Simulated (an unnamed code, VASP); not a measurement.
Two plane-wave programs on Hf2N

INCAR

```
SYSTEM = Hf2N
  PREC = Accurate
  ENCUT = 520
  EDIFF = 1E-6
  ISMEAR = 0
  SIGMA = 0.15
  LREAL = .FALSE.
  LASPH = .TRUE.
  NELM = 80
  ALGO = Normal
  ISIF = 2
  LWAVE = .FALSE.
  LCHARG = .FALSE.
  GGA = PS
  NBANDS = 34
```

KPOINTS

```
regular mesh
0
G
  8 8 14
  0 0 0
```

Contents of POSCAR:

```
Hf2N
1.0
    5.0591816395      0.0000000000      0.0000000000
    0.0000000000      5.0591816395      0.0000000000
    0.0000000000      0.0000000000      3.2525478760
Hf N
4 2
Direct
    0.2954631013      0.2954631013      0.0000000000
    0.7045368987      0.7045368987      0.0000000000
    0.7954631013      0.2045368987      0.5000000000
    0.2045368987      0.7954631013      0.5000000000
    0.0000000000      0.0000000000      0.0000000000
    0.5000000000      0.5000000000      0.5000000000
```

Input for the unnamed code:

```yaml
crystal:
  lattice:
    - [5.0591816395, 0.0, 0.0]
    - [0.0, 5.0591816395, 0.0]
    - [0.0, 0.0, 3.252547876]
  atoms:
    - { symbol: Hf, position: [0.2954631013, 0.2954631013, 0.0] }
    - { symbol: Hf, position: [0.7045368987, 0.7045368987, 0.0] }
    - { symbol: Hf, position: [0.7954631013, 0.2045368987, 0.5] }
    - { symbol: Hf, position: [0.2045368987, 0.7954631013, 0.5] }
    - { symbol: "N", position: [0.0, 0.0, 0.0] }
    - { symbol: "N", position: [0.5, 0.5, 0.5] }
basis:
  ecutwfc: 520.0
kpoints:
  mp_grid: { grid: [8, 8, 14] }
hamiltonian:
  xc: pbesol
  pseudopotentials: { kind: paw, paw: { folder: soft_1 } }
scf:
  occupations: { method: gaussian, width: 0.15 }
output:
  forces: true
  stress: true
  eigenvalues: true
```

Alike in both runs: task single point; functional PBEsol; k mesh 8 × 8 × 14; occupations gaussian, width 0.15 eV; no spin polarisation.

|  | VASP | unnamed code |
| --- | --- | --- |
| version | VASP 6.6.1 | unnamed code |
| potentials or method | VASP PAW PBE potentials, release 64 (Hf_pv, N) | scalar-relativistic, plane waves, PAW |
| plane-wave cutoff (eV) | 520 | 520 |
| valence electrons in the cell | 50 | 114 |

The unnamed code gave:

- gap on the k mesh at the Fermi level (eV): none
- pressure (GPa): 20.3
- traceless stress, the component that is largest in VASP (GPa): -11.24
- rms of the force components (eV/Å): 0.050

Problem. What did VASP give for the same quantities?

Solution. gap on the k mesh at the Fermi level (eV): none; pressure (GPa): 19.5; traceless stress, the component that is largest in VASP (GPa): -11.46; rms of the force components (eV/Å): 0.046.

VASP's potentials were made for PBE, not for PBEsol, and the unnamed code warns of the same on its side. Atom by atom the forces differ by 0.004 eV/Å (rms over components). A gap of «none» marks a metal or a gap that the smearing closes. VASP's potentials hold 50 valence electrons a cell and the unnamed code's 114, so a difference there can come from the potentials and not from the codes.

Spin-orbit coupling is off throughout.

How long it took:

|  | unnamed code | VASP |
| --- | --- | --- |
| wall time | 14 s | not given |
| run on | 4 threads | 1 core |
| processor | Arm Neoverse V2 | Intel Xeon 6975P-C (Granite Rapids) |
| launch command | `dft run input.yaml --threads 4 --pin off --max-ram 8192MiB --backend cpu --events-out ev --progress --plain --runs-dir out` | `mpirun -np 1 vasp_std > vasp.out` |

Each run was timed once on a shared host, so it is rough. A time includes anything else that the run computed. The unnamed code was a development build.
